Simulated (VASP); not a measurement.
# CsLa3 (P6_3/mcm) in VASP: further runs

The runs below take CsLa3 through single point, with PBE.

Program: VASP 6.6.1. These are calculated values, not measurements. Logs are shortened: lines on timing, memory, paths and dates and some standing lists are left out, and cuts for length are marked.

## 1. The cell of the first run

The structure is hexagonal, space group P6_3/mcm (No. 193). Conventional cell: a = 7.454 Å, b = 7.454 Å, c = 6.841 Å, α = 90.00°, β = 90.00°, γ = 120.00°. Cs (site symmetry -3m) has 2 Cs at 3.42 Å and 12 La at 3.70 to 4.51 Å within 4.6 Å. La (site symmetry m2m) has 10 La at 3.54 to 4.74 Å and 4 Cs at 3.70 to 4.51 Å within 4.8 Å.

The cell was generated, and may not be a known phase.

## 2. Single point, PBE

INCAR reads:

```
SYSTEM = CsLa3
ALGO = Normal
EDIFF = 1E-6
ENCUT = 520
GGA = PE
ISIF = 2
ISMEAR = 0
LASPH = .True.
LCHARG = .True.
LELF = .True.
LREAL = .False.
LVHAR = .True.
LWAVE = .False.
NBANDS = 52
NELM = 100
PREC = Accurate
SIGMA = 0.1
```

KPOINTS reads:

```
k-points
0
Gamma
  6 6 6
  0 0 0
```

POSCAR reads:

```
CsLa3
1.0
    7.4541048340      0.0000000000      0.0000000000
   -3.7270524170      6.4554441487      0.0000000000
    0.0000000000      0.0000000000      6.8406505471
Cs La
2 6
Direct
    0.0000000000      0.0000000000      0.0000000000
    0.0000000000      0.0000000000      0.5000000000
    0.0000000000      0.4395326896      0.2500000000
    0.5604673104      0.0000000000      0.7500000000
    0.0000000000      0.5604673104      0.7500000000
    0.4395326896      0.0000000000      0.2500000000
    0.5604673104      0.5604673104      0.2500000000
    0.4395326896      0.4395326896      0.7500000000
```

Potentials or basis: VASP PAW PBE potentials, release 64 (Cs_sv, La).

Launch:

```sh
$ cat potpaw_PBE.64/Cs_sv/POTCAR potpaw_PBE.64/La/POTCAR > POTCAR
$ mpirun -np 1 vasp_std > vasp.out
```

OUTCAR:

```text
SYSTEM = CsLa3
   EDIFF = 1E-6
   ENCUT = 520
   GGA = PE
   ISIF = 2
   ISMEAR = 0
   LASPH = .True.
   LREAL = .False.
   NELM = 100
   PREC = Accurate

 ion  position               nearest neighbor table
   1  0.000  0.000  0.000-
   2  0.000  0.000  0.500-
   3  0.000  0.440  0.250-   5 3.54   5 3.54
   4  0.560  0.000  0.750-   6 3.54   6 3.54
   5  0.000  0.560  0.750-   3 3.54   3 3.54
   6  0.440  0.000  0.250-   4 3.54   4 3.54
   7  0.560  0.560  0.250-   8 3.54   8 3.54
   8  0.440  0.440  0.750-   7 3.54   7 3.54

  LATTYP: Found a hexagonal cell.
 ALAT       =     7.4541048340
 C/A-ratio  =     0.9177024873

  Lattice vectors:

 A1 = (   7.4541048340,   0.0000000000,   0.0000000000)
 A2 = (  -3.7270524170,   6.4554441487,   0.0000000000)
 A3 = (   0.0000000000,   0.0000000000,   6.8406505471)

Analysis of symmetry for initial positions (statically):
=====================================================================
 Subroutine PRICEL returns:
 Original cell was already a primitive cell.

 Routine SETGRP: Setting up the symmetry group for a
 hexagonal supercell.

 Subroutine GETGRP returns: Found 24 space group operations
 (whereof 12 operations were pure point group operations)
 out of a pool of 24 trial point group operations.

The static configuration has the point symmetry D_3d.
 The point group associated with its full space group is D_6h.

Analysis of symmetry for dynamics (positions and initial velocities):
=====================================================================
 Subroutine PRICEL returns:
 Original cell was already a primitive cell.

 Routine SETGRP: Setting up the symmetry group for a
 hexagonal supercell.

 Subroutine GETGRP returns: Found 24 space group operations
 (whereof 12 operations were pure point group operations)
 out of a pool of 24 trial point group operations.

The dynamic configuration has the point symmetry D_3d.
 The point group associated with its full space group is D_6h.

 Subroutine INISYM returns: Found 24 space group operations
 (whereof 12 operations are pure point group operations),
 and found     1 'primitive' translations

[... 108 lines left out ...]
   EDIFFG = 0.1E-04   stopping-criterion for IOM
   NSW    =      0    number of steps for IOM
   IBRION =     -1    ionic relax: 0-MD 1-quasi-New 2-CG
   NFREE  =      0    steps in history (QN), initial steepest desc. (CG)
   ISIF   =      2    stress and relaxation
   ISYM   =      2    0-nonsym 1-usesym 2-fastsym
   POTIM  = 0.5000    time-step for ionic-motion
   TEBEG  =    0.0;   TEEND  =   0.0 temperature during run
   PSTRESS=    0.0 pullay stress
   NELECT =      84.0000    total number of electrons
   NUPDOWN=      -1.0000    fix difference up-down
   EMIN   =  10.00;   EMAX   =-10.00  energy-range for DOS
   EFERMI =   0.00;   METHOD = LEGACY
   ISMEAR =     0;   SIGMA  =   0.10  broadening in eV -4-tet -1-fermi 0-gaus
   EFERMI_NEDOS =   21; number of points for ismear=-14 and -15
   IALGO  =     38    algorithm
   IMIX   =      4    mixing-type and parameters
     AMIX     =   0.40;   BMIX     =  1.00
     AMIX_MAG =   1.60;   BMIX_MAG =  1.00
  volume/ion in A,a.u.               =      41.15       277.67
  Fermi-wavevector in a.u.,A,eV,Ry     =   1.038393  1.962277 14.670607  1.078259
  Thomas-Fermi vector in A             =   2.172875
   LORBIT       =      0    0 simple, 1 ext, 2 COOP (PROOUT), +10 PAW based schemes
   GGA     = PE    functional components
   LHFCALC =     F    Hartree Fock is set to
   AEXX    =    0.0000 exact exchange contribution
   IVDW    =     0    specifies the selected vdW correction
   LEPSILON=     F    determine dielectric tensor
   LRPA    =     F    only Hartree local field effects (RPA)
 non-spin polarized calculation
 Gauss-broadening in eV      SIGMA  =   0.10
  energy-cutoff  :      520.00
  volume of cell :      329.17
 maximum number of plane-waves:      8890
 NGX is ok and might be reduce to    56

 number of electron      84.0000001 magnetization

 Free energy of the ion-electron system (eV)
  ---------------------------------------------------
  ext. energy  EPLUGINS =         0.00000000
  ---------------------------------------------------
  free energy    TOTEN  =       -26.38360526 eV

  energy without entropy =      -26.32040124  energy(sigma->0) =      -26.35200325

 E-fermi :   6.0951     XC(G=0):  -9.0806

 val. band max:        6.0914143263   @ k =   0.3333   0.0000   0.0000
 cond. band min:       6.0993185962   @ k =   0.1667   0.1667   0.0000
 fundamental gap:      0.0079042700
 Fermi energy:         6.0950604986

 k-point     1 :       0.0000    0.0000    0.0000
  band No.  band energies     occupation
      1     -27.0980      2.00000
      2     -27.0154      2.00000
      3     -27.0154      2.00000
      4     -26.9733      2.00000
      5     -26.9008      2.00000
      6     -26.9008      2.00000
[... 1309 lines left out ...]
     51       7.3072      0.00000
     52       7.3483      0.00000

 [... further k-points ...]

------------------------ aborting loop because EDIFF is reached ----------------------------------------

  FORCE on cell =-STRESS in cart. coord.  units (eV):
  Direction    XX          YY          ZZ          XY          YZ          ZX
  --------------------------------------------------------------------------------------
  -------------------------------------------------------------------------------------
  Total        0.0917482      0.0917482      0.1744262      0.0000000      0.0000000     -0.0000000
  in kB        0.4465696      0.4465696      0.8489912      0.0000000      0.0000000     -0.0000000
  external PRESSURE =       0.5807102 kB  Pullay stress =       0.0000000 kB

 VOLUME and BASIS-vectors are now :
 -----------------------------------------------------------------------------
  energy-cutoff  :      520.00
  volume of cell :      329.17
      direct lattice vectors                 reciprocal lattice vectors
     7.454104834  0.000000000  0.000000000     0.134154271  0.077454004  0.000000000
    -3.727052417  6.455444149  0.000000000     0.000000000  0.154908009  0.000000000
     0.000000000  0.000000000  6.840650547     0.000000000  0.000000000  0.146184927

 POSITION                                       TOTAL-FORCE (eV/Angst)
 -----------------------------------------------------------------------------------
      0.00000      0.00000      0.00000        -0.000000     -0.000000      0.000000
      0.00000      0.00000      3.42033        -0.000000     -0.000000      0.000000
     -1.63816      2.83738      1.71016        -0.003508      0.006075      0.000000
      4.17778      0.00000      5.13049        -0.007015     -0.000000      0.000000
     -2.08889      3.61807      5.13049         0.003508     -0.006075     -0.000000
      3.27632      0.00000      1.71016         0.007015     -0.000000     -0.000000
      2.08889      3.61807      1.71016        -0.003508     -0.006075     -0.000000
      1.63816      2.83738      5.13049         0.003508      0.006075      0.000000
 -----------------------------------------------------------------------------------
    total drift:                                0.000000     -0.000000     -0.000000

  FREE ENERGIE OF THE ION-ELECTRON SYSTEM (eV)
  ---------------------------------------------------
  free  energy   TOTEN  =       -26.3836052601 eV

  energy  without entropy=      -26.3204012398  energy(sigma->0) =      -26.35200325
```

stdout:

```text
POSCAR found type information on POSCAR CsLa
 POSCAR found :  2 types and       8 ions
 scaLAPACK will be used
 LDA part: xc-table for (Slater+PW92), standard interpolation
 POSCAR, INCAR and KPOINTS ok, starting setup
 FFT: planning ... GRIDC
 FFT: planning ... GRID_SOFT
 FFT: planning ... GRID
 WAVECAR not read
 entering main loop
```

Run time: 8.1 min. Hardware: 1 thread of Intel Xeon 6975P-C (Granite Rapids), shared host; peak memory 0.66 GiB.

Results:

```
Free energy            : -26.3836 eV
Pressure               : 0.1 GPa
Largest force          : 0.007 eV/Å
Band gap on the k mesh : zero (bands 42 and 43 overlap by 0.37 eV)
```

Forces in eV/Å, atoms in the order of the input:
```
Cs   0.000  0.000  0.000
Cs   0.000  0.000  0.000
La  -0.004  0.006  0.000
La  -0.007  0.000  0.000
La   0.004 -0.006  0.000
La   0.007  0.000  0.000
La  -0.004 -0.006  0.000
La   0.004  0.006  0.000
```

Caveat: spin-orbit coupling is left out, which moves the levels of the heavy elements.

## 3. Single point, PBE

INCAR reads:

```
SYSTEM = CsLa3
PREC = Accurate
ENCUT = 520
EDIFF = 1E-6
ISMEAR = 0
SIGMA = 0.1
LREAL = .False.
LASPH = .True.
NELM = 100
ALGO = Normal
ISIF = 2
LWAVE = .False.
LCHARG = .False.
GGA = PE
NBANDS = 52
```

KPOINTS reads:

```
Automatic mesh
0
Gamma
  6 6 6
  0 0 0
```

POSCAR is that of step 2.

Potentials or basis: VASP PAW PBE potentials, release 64 (Cs_sv, La).

Launch:

```sh
$ cat potpaw_PBE.64/Cs_sv/POTCAR potpaw_PBE.64/La/POTCAR > POTCAR
$ mpirun -np 1 vasp_std > vasp.out
```

It took 8.3 min on 1 thread of Intel Xeon 6975P-C (Granite Rapids), shared host; peak memory 0.66 GiB.

The run converged. Its results:

- Free energy: -26.3836 eV
- Pressure: 0.1 GPa
- Largest force: 0.007 eV/Å
- Band gap on the k mesh: zero (bands 42 and 43 overlap by 0.37 eV)

Forces on the atoms (eV/Å):
```
Cs   0.000  0.000  0.000
Cs   0.000  0.000  0.000
La  -0.004  0.006  0.000
La  -0.007  0.000  0.000
La   0.004 -0.006  0.000
La   0.007  0.000  0.000
La  -0.004 -0.006  0.000
La   0.004  0.006  0.000
```

Levels at points of the mesh, in eV from the Fermi level:
| k point | band 38 | band 39 | band 40 | band 41 | band 42 | band 43 | band 44 | band 45 | band 46 | band 47 |
| --- | --- | --- | --- | --- | --- | --- | --- | --- | --- | --- |
| (0.00, 0.00, 0.00) | -0.63 | -0.22 | -0.07 | -0.07 | 0.28 | 0.28 | 0.36 | 0.36 | 0.69 | 0.81 |
| (0.50, 0.00, 0.00) | -0.48 | -0.35 | -0.33 | -0.21 | -0.05 | -0.04 | 0.16 | 0.27 | 0.37 | 0.46 |
| (0.00, 0.00, 0.50) | -0.45 | -0.45 | -0.45 | -0.10 | -0.10 | -0.09 | -0.09 | -0.09 | -0.09 | 0.39 |
| (0.50, 0.00, 0.50) | -0.68 | -0.51 | -0.51 | -0.16 | -0.16 | 0.36 | 0.36 | 0.39 | 0.39 | 0.56 |

Caveat: spin-orbit coupling is left out, which moves the levels of the heavy elements.

## 4. Single point, PBE

This run uses another cell than the first one, of 35.08 Å³/atom.

INCAR reads:

```
ALGO = Normal
EDIFF = 1E-6
ENCUT = 520
GGA = PE
ISIF = 2
ISMEAR = 0
LASPH = T
LCHARG = T
LELF = T
LREAL = F
LVHAR = T
LWAVE = F
NBANDS = 52
NELM = 100
PREC = Accurate
SIGMA = 0.1
```

KPOINTS reads:

```
k-points
0
Gamma
  3 3 4
```

POSCAR reads:

```
CsLa3
1.0
    7.1596956100      0.0000000000      0.0000000000
   -3.5798478000      6.2004782800      0.0000000000
    0.0000000000      0.0000000000      6.3218560300
Cs La
2 6
Direct
    0.0000000000      0.0000000000      0.0000000000
    0.0000000000      0.0000000000      0.5000000000
    0.0000000000      0.3046376400      0.2500000000
    0.6953623600      0.0000000000      0.7500000000
    0.0000000000      0.6953623600      0.7500000000
    0.3046376400      0.0000000000      0.2500000000
    0.6953623600      0.6953623600      0.2500000000
    0.3046376400      0.3046376400      0.7500000000
```

Launch:

```sh
$ cat potpaw_PBE.64/Cs_sv/POTCAR potpaw_PBE.64/La/POTCAR > POTCAR
$ mpirun -np 1 vasp_std > vasp.out
```

It took 2.2 min on 1 thread of Intel Xeon 6975P-C (Granite Rapids), shared host; peak memory 0.4 GiB.

Results (log left out):

```
Free energy            : -15.5895 eV
Pressure               : 20.9 GPa
Largest force          : 5.569 eV/Å
Band gap on the k mesh : zero (bands 42 and 43 overlap by 0.46 eV)
```

Forces in eV/Å, atoms in the order of the input:
```
Cs   0.000  0.000  0.000
Cs   0.000  0.000  0.000
La  -2.785  4.823  0.000
La  -5.569  0.000  0.000
La   2.785 -4.823  0.000
La   5.569  0.000  0.000
La  -2.785 -4.823  0.000
La   2.785  4.823  0.000
```

Stress tensor (GPa, compression positive):
```
17.11  0.00  0.00
 0.00 17.11  0.00
 0.00  0.00 28.54
```

Levels at points of the mesh, in eV from the Fermi level:
```
           k point  band 39  band 40  band 41  band 42  band 43  band 44  band 45  band 46
(0.00, 0.00, 0.00)    -0.50    -0.50    -0.34    -0.34    -0.26    -0.26    -0.04     0.12
(0.00, 0.00, 0.50)    -0.03    -0.03     0.07     0.07     0.29     0.29     0.29     0.29
```

Caveat: the stress differs along the axes, from 17 to 29 GPa; spin-orbit coupling is left out, which moves the levels of the heavy elements; forces of over 1 eV/Å act on the atoms, so gaps and moduli don't describe the material at rest.

## 5. Single point, PBE

This run uses another cell than the first one, of 40.76 Å³/atom.

INCAR reads:

```
SYSTEM = CsLa3
ALGO     = Normal         ! electronic algorithm
EDIFF    = 1E-7           ! SCF threshold, eV
ENCUT    = 520            ! plane-wave cutoff, eV
GGA      = PE             ! functional
ISIF     = 2              ! what is computed and relaxed
ISMEAR   = 0              ! smearing method
LASPH    = .TRUE.         ! aspherical terms in the spheres
LCHARG   = .TRUE.         ! write CHGCAR
LELF     = .TRUE.         ! ELF
LREAL    = .FALSE.        ! projectors in reciprocal space
LVHAR    = .TRUE.       
LWAVE    = .FALSE.        ! write WAVECAR
NBANDS   = 52             ! bands
NELM     = 100            ! most SCF steps
PREC     = Accurate       ! precision mode
SIGMA    = 0.1            ! smearing width, eV
```

KPOINTS reads:

```
k-points
0
G
  3 3 4
  0 0 0
```

POSCAR reads:

```
CsLa3
1.0
    7.4796307795     -0.0000000030      0.0000000000
   -3.7398153871      6.4775502675      0.0000000000
    0.0000000000      0.0000000000      6.7307878320
Cs La
2 6
Direct
    0.0000000000      0.0000000000      0.0000000000
    0.0000000000      0.0000000000      0.5000000000
    0.0000000000      0.4329324311      0.2500000000
    0.5670675689      0.0000000000      0.7500000000
    0.0000000000      0.5670675689      0.7500000000
    0.4329324311      0.0000000000      0.2500000000
    0.5670675689      0.5670675689      0.2500000000
    0.4329324311      0.4329324311      0.7500000000
```

Launch:

```sh
$ cat potpaw_PBE.64/Cs_sv/POTCAR potpaw_PBE.64/La/POTCAR > POTCAR
$ mpirun -np 1 vasp_std > vasp.out
```

Run time: 3.1 min. Hardware: 1 thread of Intel Xeon 6975P-C (Granite Rapids), shared host; peak memory 0.46 GiB.

Results (log left out):

```yaml
Free_energy: -26.3347 eV
Pressure: 0.2 GPa
Largest_force: 0.021 eV/Å
Band_gap_on_the_k_mesh: zero (bands 42 and 43 overlap by 0.45 eV)
```

Forces in eV/Å, atoms in the order of the input:
```
Cs   0.000  0.000  0.000
Cs   0.000  0.000  0.000
La  -0.010  0.018  0.000
La  -0.021  0.000  0.000
La   0.010 -0.018  0.000
La   0.021  0.000  0.000
La  -0.010 -0.018  0.000
La   0.010  0.018  0.000
```

Levels at points of the mesh, in eV from the Fermi level:
| k point | band 38 | band 39 | band 40 | band 41 | band 42 | band 43 | band 44 | band 45 | band 46 | band 47 |
| --- | --- | --- | --- | --- | --- | --- | --- | --- | --- | --- |
| (0.00, 0.00, 0.00) | -0.60 | -0.08 | 0.00 | 0.00 | 0.27 | 0.27 | 0.43 | 0.43 | 0.74 | 0.74 |
| (0.00, 0.00, 0.50) | -0.44 | -0.44 | -0.44 | -0.18 | -0.18 | -0.18 | -0.18 | -0.03 | -0.03 | 0.40 |

Caveat: spin-orbit coupling is left out, which moves the levels of the heavy elements.

## 6. Summary

```tsv
cell	k mesh	gap on the mesh (eV)	pressure (GPa)	largest force (eV/Å)
a = 7.454, b = 7.454, c = 6.841 Å, angles 90.0, 90.0, 120.0°, 8 atoms, atomic positions A	6 × 6 × 6	none	0.1	0.01
a = 7.160, b = 7.160, c = 6.322 Å, angles 90.0, 90.0, 120.0°, 8 atoms, atomic positions B	3 × 3 × 4	none	20.9	5.57
a = 7.480, b = 7.480, c = 6.731 Å, angles 90.0, 90.0, 120.0°, 8 atoms, atomic positions C	3 × 3 × 4	none	0.2	0.02
```

Alike in all rows: task single point; level PBE; potentials or basis VASP PAW PBE potentials, release 64 (Cs_sv, La); no spin polarisation; cutoff (eV) 520; smearing gaussian 0.1 eV.

Caveats: spin-orbit coupling is left out, which moves the levels of the heavy elements; the stress differs along the axes, from 17 to 29 GPa (at least some runs); forces of over 1 eV/Å act on the atoms, so gaps and moduli don't describe the material at rest (at least some runs).

Absolute energies hang on the potentials; compare differences alone.

The gap in the log of VASP goes by the Fermi energy; the results here count the filled bands.